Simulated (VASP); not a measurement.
**Sn2Ge: single point with PBE**

The system is Sn2Ge.

```
CELL_PARAMETERS angstrom
-3.56173 3.56173 3.01483
3.56173 -3.56173 3.01483
3.56173 3.56173 -3.01483
ATOMIC_POSITIONS crystal
Sn 0.65382 0.15382 0.80765
Sn 0.15382 0.34618 0.50000
Sn 0.34618 0.84618 0.19235
Sn 0.84618 0.65382 0.50000
Ge 0.25000 0.25000 0.00000
Ge 0.75000 0.75000 0.00000
```

The cell was generated, and may not be a known phase.

* Program: VASP 6.6.1
* Task: single point
* Functional: PBE
* Potentials or basis: VASP PAW PBE potentials, release 64 (Sn_d, Ge_d)
* Cutoff: 500 eV
* k mesh: 4 × 4 × 4
* Occupations: gaussian, width 0.2 eV
* Spin: no spin polarisation
* Dipole correction: no
* Further INCAR settings: ALGO = Normal; EDIFF = 1e-06; NBANDS = 51

```yaml
Pressure: 0.3 GPa
Band_gap_on_the_k_mesh: zero (bands 42 and 43 overlap by 2.40 eV)
```

Stress tensor (GPa, compression positive):
```
0.08 0.00 0.00
0.00 0.08 0.00
0.00 0.00 0.60
```

Levels at points of the mesh, in eV from the Fermi level:
```
           k point  band 40  band 41  band 42  band 43  band 44  band 45
(0.00, 0.00, 0.00)    -2.73    -2.73    -2.47    -1.31     0.51     1.73
(0.50, 0.00, 0.00)    -1.54    -0.08    -0.08     0.62     0.62     1.69
(0.50, 0.50, 0.00)    -2.56     0.36     0.55     0.56     1.22     1.25
(0.50, 0.50, 0.50)    -0.38    -0.38    -0.20    -0.20     0.75     3.01
```

It used 100 s of CPU time on 1 thread of Intel(R) Xeon(R) Processor (Emerald Rapids), with other jobs on the host.

Caveat: spin-orbit coupling is left out, which moves the levels of the heavy elements.
